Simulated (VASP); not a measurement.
PbF2:

```
Pb F
1.0
     0.00000    2.98113    2.98113
     2.98113    0.00000    2.98113
     2.98113    2.98113    0.00000
Pb F
1 2
Direct
  0.00000 0.00000 0.00000
  0.25000 0.25000 0.25000
  0.75000 0.75000 0.75000
```

| Quantity | Value |
| --- | --- |
| Program | VASP 6.6.1 |
| Task | relaxation of cell and atoms |
| Functional | r2SCAN |
| Dispersion | rVV10 |
| Potentials or basis | VASP PAW PBE potentials, release 64 (Pb_d, F) |
| Cutoff | 600 eV |
| k mesh | 6 × 6 × 6 |
| Occupations | fermi-dirac, width 0.02 eV |
| Spin | no spin polarisation |

At the start: pressure -2.7 GPa; volume 17.66 Å³/atom.

Problem. Where does the relaxation end?

Solution. Over 3 steps the energy falls by 5.3 meV/atom and the volume is 17.04 Å³/atom (-3.5 %); space group Fm-3m (No. 225, to 0.1 Å) before and after.

The path:
```tsv
step	energy change (eV)	largest force (eV/Å)	pressure (GPa)	volume (Å³)
1	0.0000	0.0000	-2.66	52.99
2	-0.0153	0.0000	0.59	50.77
3	-0.0160	0.0000	0.00	51.13
```

Final structure:
```cif
data_structure
_symmetry_space_group_name_H-M 'P 1'
_symmetry_Int_Tables_number 1
_cell_length_a 4.1661
_cell_length_b 4.1661
_cell_length_c 4.1661
_cell_angle_alpha 60.000
_cell_angle_beta 60.000
_cell_angle_gamma 60.000
_cell_volume 51.13
loop_
_atom_site_label
_atom_site_type_symbol
_atom_site_fract_x
_atom_site_fract_y
_atom_site_fract_z
_atom_site_occupancy
Pb1 Pb 0.00000 0.00000 0.00000 1
F1 F 0.25000 0.25000 0.25000 1
F2 F 0.75000 0.75000 0.75000 1
```

Caveat: the PAW data sets were made with another functional, which shifts forces and pressure a little.

The VASP run behind this (3 atoms in its input) took 6.2 min (wall time) on one MPI rank of AMD EPYC 7R13 (Zen 3). The command was `mpirun -np 1 vasp_std > vasp.out`. The host was shared with other jobs.
